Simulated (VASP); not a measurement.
A run of VASP 6.6.1 is set up as follows.

Contents of POSCAR:

```
BaTiO3
1.0
    0.0000000000      2.8579801945     -2.8741509136
   -3.9633322398      0.0000000000      0.0000000000
    0.0000000000      8.9284899608      8.9750073310
Ba Ti O
3 3 9
Direct
    0.9911202767      0.0000000000      0.8833323697
    0.9915659553      0.0000000000      0.2429963045
    0.9913431160      0.0000000000      0.5631643371
    0.4761181183      0.5000000000      0.0878927549
    0.4758952790      0.5000000000      0.4080607875
    0.4756724397      0.5000000000      0.7282288201
    0.5097494508      1.0000000000      0.0771274763
    0.5095266115      1.0000000000      0.3972955089
    0.5093037722      1.0000000000      0.7174635415
    0.0199381246      0.5000000000      0.0783227522
    0.0197152853      0.5000000000      0.3984907848
    0.0194924460      0.5000000000      0.7186588174
    0.5059070249      0.5000000000      0.2339491386
    0.5056841856      0.5000000000      0.5541171712
    0.5054613463      0.5000000000      0.8742852038
```

INCAR.step1

```
PREC = Accurate ; ENCUT = 520
ISMEAR = 0 ; SIGMA = 0.05
LREAL = Auto ; LASPH = True
NELM = 60 ; NBANDS = 73
GGA = PE ; ALGO = Normal
EDIFF = 1E-4 ; LWAVE = True
LCHARG = False
```

INCAR.step2

```
PREC = Accurate ; ENCUT = 520
EDIFF = 1E-7 ; ISMEAR = 0
SIGMA = 0.05 ; LREAL = Auto
LASPH = True ; NELM = 60
ALGO = Normal ; ISIF = 2
LWAVE = False ; LCHARG = False
METAGGA = R2SCAN ; LMIXTAU = True
NBANDS = 73 ; ISTART = 1
```

Contents of KPOINTS:

```
Automatic mesh
0
Gamma
  6 6 2
```

Potentials or basis: VASP PAW PBE potentials, release 64 (Ba_sv, Ti_sv, O).

Command:

```sh
$ cat potpaw_PBE.64/Ba_sv/POTCAR potpaw_PBE.64/Ti_sv/POTCAR potpaw_PBE.64/O/POTCAR > POTCAR
$ cp INCAR.step1 INCAR
$ mpirun -np 1 vasp_std > vasp.out
$ cp INCAR.step2 INCAR
$ mpirun -np 1 vasp_std > vasp.out
```

Q: Estimate the largest force.

A: 1.072 eV/Å.

Q: Predict the pressure.

A: -1.2 GPa.

Forces on the atoms (eV/Å):
```
Ba   0.000  0.755  0.761
Ba   0.000 -0.266 -0.304
Ba   0.000 -0.046 -0.077
Ti   0.000  0.330  0.351
Ti   0.000  0.003 -0.140
Ti   0.000  0.325 -0.007
O    0.000 -0.439 -0.560
O    0.000  0.023  0.043
O    0.000  0.070  0.067
O    0.000 -0.452 -0.504
O    0.000 -0.057  0.121
O    0.000 -0.094  0.247
O    0.000 -0.223 -0.121
O    0.000  0.042  0.051
O    0.000  0.029  0.072
```

Caveat: the cell differs from its parent crystal (the distance across one plane changed); the PAW data sets were made with another functional, which shifts forces and pressure a little.

Cost: the r2SCAN single point behind this (15 atoms in its input) took 22 min of wall time on one MPI rank of Intel Xeon 6975P-C (Granite Rapids). The host was shared with other jobs, which can slow a run.
